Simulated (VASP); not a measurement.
# KI: relaxation of cell and atoms with HSE06

KI:

```
K I
1.0
     0.00000    3.54457    3.54457
     3.54457    0.00000    3.54457
     3.54457    3.54457    0.00000
K I
1 1
Cartesian
  0.0000 0.0000 0.0000
  3.5446 3.5446 3.5446
```

* Program: VASP 6.6.1
* Task: relaxation of cell and atoms
* Functional: HSE06
* Potentials or basis: VASP PAW PBE potentials, release 64 (K_sv, I)
* Cutoff: 500 eV
* k mesh: 4 × 4 × 4
* Occupations: fermi-dirac, width 0.02 eV
* Spin: no spin polarisation
* Dipole correction: no
* Grid for exact exchange (PRECFOCK): Normal
* Further INCAR settings: ALGO = Normal; EDIFF = 1e-07; IBRION = 2; EDIFFG = -0.005; NSW = 80; ISIF = 3
* Share of exact exchange: 0.25
* Screening parameter: 0.2079 1/Å

The relaxed volume is 45.62 Å³/atom. The relaxed cell is a = 5.053 Å, b = 5.053 Å, c = 5.053 Å, α = 60.00°, β = 60.00°, γ = 60.00° and the space group after relaxing (to 0.1 Å) is Fm-3m (No. 225). The energy gained by relaxing is 0.9 meV/atom. The ionic steps are 3, the pressure after relaxing is 0.0 GPa and the band gap on the k mesh is 4.87 eV.

The path:
```csv
step,energy change (eV),largest force (eV/Å),pressure (GPa),volume (Å³)
1,0.0000,0.0000,0.28,89.07
2,-0.0013,0.0000,0.14,90.07
3,-0.0018,0.0000,-0.01,91.25
```

Final structure:
```
K I
1.0
     0.00000    3.57323    3.57323
     3.57323    0.00000    3.57323
     3.57323    3.57323    0.00000
K I
1 1
Direct
  0.00000 0.00000 0.00000
  0.50000 0.50000 0.50000
```

Levels at points of the mesh, in eV from the valence-band top:
```csv
k point,band 6,band 7,band 8,band 9,band 10,band 11
"(0.00, 0.00, 0.00)",0.00,0.00,0.00,4.87,7.65,7.65
"(0.50, 0.00, 0.00)",-1.31,-0.32,-0.32,6.45,8.79,9.16
"(0.50, 0.50, 0.00)",-1.01,-0.37,-0.37,5.99,6.75,9.43
```

It took 32 min on 1 thread of Intel(R) Xeon(R) Platinum 8259CL CPU @ 2.50GHz (Skylake/Cascade Lake) (shared host), peak memory 0.37 GiB.

Caveat: the PAW data sets were made with another functional, which shifts forces and pressure a little; spin-orbit coupling is left out, which moves the levels of the heavy elements. Zero-point motion and thermal expansion aren't in these numbers.
